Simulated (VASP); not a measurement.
# Mg (Fm-3m) in VASP: elastic constants with PBEsol

Aim: the elastic constants of Mg with PBEsol.

Program: VASP 6.6.1. These are calculated values, not measurements. Logs are shortened: lines on timing, memory, paths and dates and some standing lists are left out, and cuts for length are marked.

## (1) The cell of the first run

Symmetry: Fm-3m, No. 225, cubic system. Conventional cell: a = 4.489 Å, b = 4.489 Å, c = 4.489 Å, α = 90.00°, β = 90.00°, γ = 90.00°. Within 4.2 Å of Mg (site symmetry m-3m) lie 12 Mg at 3.17 Å.

This isn't the form of Mg at room conditions, which is hcp.

## (2) Elastic constants, PBEsol

Contents of INCAR:

```
PREC = Accurate
ENCUT = 600
EDIFF = 1E-8
ISMEAR = -1
SIGMA = 0.1
LREAL = False
LASPH = True
NELM = 80
ALGO = Normal
ISIF = 3
LWAVE = False
LCHARG = True
GGA = PS
NBANDS = 7
IBRION = 6
NFREE = 2
POTIM = 0.015
NSW = 1
```

Contents of KPOINTS:

```
Automatic mesh
0
Gamma
  17 17 17
```

Contents of POSCAR:

```
Mg
1.0
    0.0000000000      2.2442560000      2.2442560000
    2.2442560000      0.0000000000      2.2442560000
    2.2442560000      2.2442560000      0.0000000000
Mg
1
Direct
    0.0000000000      0.0000000000      0.0000000000
```

Potentials or basis: VASP PAW PBE potentials, release 64 (Mg).

Started as:

```sh
> cat potpaw_PBE.64/Mg/POTCAR > POTCAR
> mpirun -np 1 vasp_std > vasp.out
```

OUTCAR:

```text
PREC = Accurate
   ENCUT = 600
   EDIFF = 1E-8
   ISMEAR = -1
   LREAL = False
   LASPH = True
   NELM = 80
   ISIF = 3
   GGA = PS
   IBRION = 6
   NFREE = 2
   POTIM = 0.015
   NSW = 1

 ion  position               nearest neighbor table
   1  0.000  0.000  0.000-

  LATTYP: Found a face centered cubic cell.
 ALAT       =     4.4885120000

  Lattice vectors:

 A1 = (   0.0000000000,   2.2442560000,   2.2442560000)
 A2 = (   2.2442560000,   0.0000000000,   2.2442560000)
 A3 = (   2.2442560000,   2.2442560000,   0.0000000000)

Analysis of symmetry for initial positions (statically):
=====================================================================
 Subroutine PRICEL returns:
 Original cell was already a primitive cell.

 Routine SETGRP: Setting up the symmetry group for a
 face centered cubic supercell.

 Subroutine GETGRP returns: Found 48 space group operations
 (whereof 48 operations were pure point group operations)
 out of a pool of 48 trial point group operations.

The static configuration has the point symmetry O_h .

Analysis of symmetry for dynamics (positions and initial velocities):
=====================================================================
 Subroutine PRICEL returns:
 Original cell was already a primitive cell.

 Routine SETGRP: Setting up the symmetry group for a
 face centered cubic supercell.

 Subroutine GETGRP returns: Found 48 space group operations
 (whereof 48 operations were pure point group operations)
 out of a pool of 48 trial point group operations.

The dynamic configuration has the point symmetry O_h .

 Subroutine INISYM returns: Found 48 space group operations
 (whereof 48 operations are pure point group operations),
 and found     1 'primitive' translations

----------------------------------------------------------------------------------------

[... 330 lines left out ...]
 fundamental gap:      0.0561467021
 Fermi energy:         2.6411441957

 k-point     1 :       0.0000    0.0000    0.0000
  band No.  band energies     occupation
      1      -4.3244      2.00000
      2      15.1000      0.00000
      3      15.1000      0.00000
      4      15.1000      0.00000
      5      17.1167      0.00000
      6      17.1167      0.00000
      7      17.1167      0.00000
[... 221 lines left out ...]
 k-point    24 :      -0.1176    0.0588    0.0000
  band No.  band energies     occupation
      1      -3.8331      2.00000
      2      11.2318      0.00000
      3      13.0610      0.00000
      4      15.3083      0.00000
      5      17.3559      0.00000
      6      17.7297      0.00000
      7      18.2682      0.00000

 [... further k-points ...]

------------------------ aborting loop because EDIFF is reached ----------------------------------------

  FORCE on cell =-STRESS in cart. coord.  units (eV):
  Direction    XX          YY          ZZ          XY          YZ          ZX
  --------------------------------------------------------------------------------------
  -------------------------------------------------------------------------------------
  Total        0.0191635      0.0191635      0.0191635     -0.0000000     -0.0000000      0.0000000
  in kB        1.3581185      1.3581185      1.3581185     -0.0000000     -0.0000000      0.0000000
  external PRESSURE =       1.3581185 kB  Pullay stress =       0.0000000 kB
[... 16 lines left out ...]
  FREE ENERGIE OF THE ION-ELECTRON SYSTEM (eV)
  ---------------------------------------------------
  free  energy   TOTEN  =        -1.7183080539 eV

  energy  without entropy=       -1.7033552937  energy(sigma->0) =       -1.71083167

 INTERNAL STRAIN TENSORS FROM STRAINED CELLS
 ============================================

 INTERNAL STRAIN TENSOR FOR ION    1 for displacements in x,y,z  (eV/Angst):
          X           Y           Z          XY          YZ          ZX
  --------------------------------------------------------------------------------
  x    -0.00000    -0.00000     0.00000    -0.00000    -0.00000     0.00000
  y    -0.00000     0.00000    -0.00000    -0.00000     0.00000     0.00000
  z     0.00000     0.00000    -0.00000     0.00000     0.00000     0.00000

 INTERNAL STRAIN TENSORS FROM DISPLACED ATOMS
 ============================================

 INTERNAL STRAIN TENSOR FOR ION    1 for displacements in x,y,z  (eV/Angst):
          X           Y           Z          XY          YZ          ZX
  --------------------------------------------------------------------------------
  x     0.00000     0.00000     0.00000     0.00000     0.00000     0.00000
  y     0.00000     0.00000     0.00000     0.00000     0.00000     0.00000
  z     0.00000     0.00000     0.00000     0.00000     0.00000     0.00000

 Eigenvectors and eigenvalues of the dynamical matrix
 ----------------------------------------------------

   1 f/i=    0.000000 THz     0.000000 2PiTHz    0.000000 cm-1     0.000000 meV
             X         Y         Z           dx          dy          dz
      0.000000  0.000000  0.000000     0.707107   -0.707107    0.000000

   2 f/i=    0.000000 THz     0.000000 2PiTHz    0.000000 cm-1     0.000000 meV
             X         Y         Z           dx          dy          dz
      0.000000  0.000000  0.000000    -0.707107   -0.707107    0.000000

   3 f/i=    0.000000 THz     0.000000 2PiTHz    0.000000 cm-1     0.000000 meV
             X         Y         Z           dx          dy          dz
      0.000000  0.000000  0.000000     0.000000    0.000000    1.000000

--------------------------------------------------------------------------------------------------------

 ELASTIC MODULI CONTR FROM IONIC RELAXATION (kBar)
 Direction    XX          YY          ZZ          XY          YZ          ZX
 --------------------------------------------------------------------------------
 XX           0.0000      0.0000      0.0000      0.0000      0.0000      0.0000
 YY           0.0000      0.0000      0.0000      0.0000      0.0000      0.0000
 ZZ           0.0000      0.0000      0.0000      0.0000      0.0000      0.0000
 XY           0.0000      0.0000      0.0000      0.0000      0.0000      0.0000
 YZ           0.0000      0.0000      0.0000      0.0000      0.0000      0.0000
 ZX           0.0000      0.0000      0.0000      0.0000      0.0000      0.0000
 --------------------------------------------------------------------------------

 TOTAL ELASTIC MODULI (kBar)
 Direction    XX          YY          ZZ          XY          YZ          ZX
 --------------------------------------------------------------------------------
 XX         481.0699    317.9518    317.9518     -0.0000      0.0000     -0.0000
 YY         317.9518    481.0699    317.9518      0.0000     -0.0000      0.0000
 ZZ         317.9518    317.9518    481.0699      0.0000      0.0000      0.0000
 XY          -0.0000      0.0000      0.0000    248.2829      0.0000      0.0000
 YZ           0.0000     -0.0000      0.0000      0.0000    248.2829      0.0000
 ZX          -0.0000      0.0000      0.0000      0.0000      0.0000    248.2829
 --------------------------------------------------------------------------------
```

OSZICAR:

```text
N       E                     dE             d eps       ncg     rms          rms(c)
DAV:   1    -0.979677218060E+00   -0.97968E+00   -0.83551E+02  2401   0.219E+02
DAV:   2    -0.172553750040E+01   -0.74586E+00   -0.72246E+00  2982   0.120E+01
DAV:   3    -0.172836044780E+01   -0.28229E-02   -0.28215E-02  3234   0.832E-01
[... 118 lines left out ...]
DAV:   2    -0.171830066057E+01   -0.21767E-04   -0.78410E-05  3619   0.521E-02    0.211E-02
DAV:   3    -0.171830796854E+01   -0.73080E-05   -0.33684E-06  2751   0.135E-02    0.123E-03
DAV:   4    -0.171830803934E+01   -0.70804E-07   -0.71473E-08  3500   0.105E-03    0.197E-04
DAV:   5    -0.171830805565E+01   -0.16304E-07   -0.24629E-09  2625   0.198E-04    0.192E-05
DAV:   6    -0.171830805385E+01    0.17952E-08   -0.24245E-11  1953   0.261E-05
  15 F= -.17183081E+01 E0= -.17108317E+01  d E =-.149528E-01
```

It took 7.9 min on 1 thread of Intel Xeon 6975P-C (Granite Rapids), shared host; peak memory 0.53 GiB.

What came out:

| Item | Value |
| --- | --- |
| Elastic constants C11, C12, C44 | 48, 32, 25 GPa |
| Voigt bulk modulus | 37 GPa |

Elastic tensor in Voigt notation (GPa, in the Cartesian axes of the cell as first typed):
```
48 32 32  0  0  0
32 48 32  0  0  0
32 32 48  0  0  0
 0  0  0 25  0  0
 0  0  0  0 25  0
 0  0  0  0  0 25
```

Clamped-ion elastic tensor (GPa):
```
48 32 32  0  0  0
32 48 32  0  0  0
32 32 48  0  0  0
 0  0  0 25  0  0
 0  0  0  0 25  0
 0  0  0  0  0 25
```

Caveat: the PAW data sets were made with another functional, which shifts forces and pressure a little.
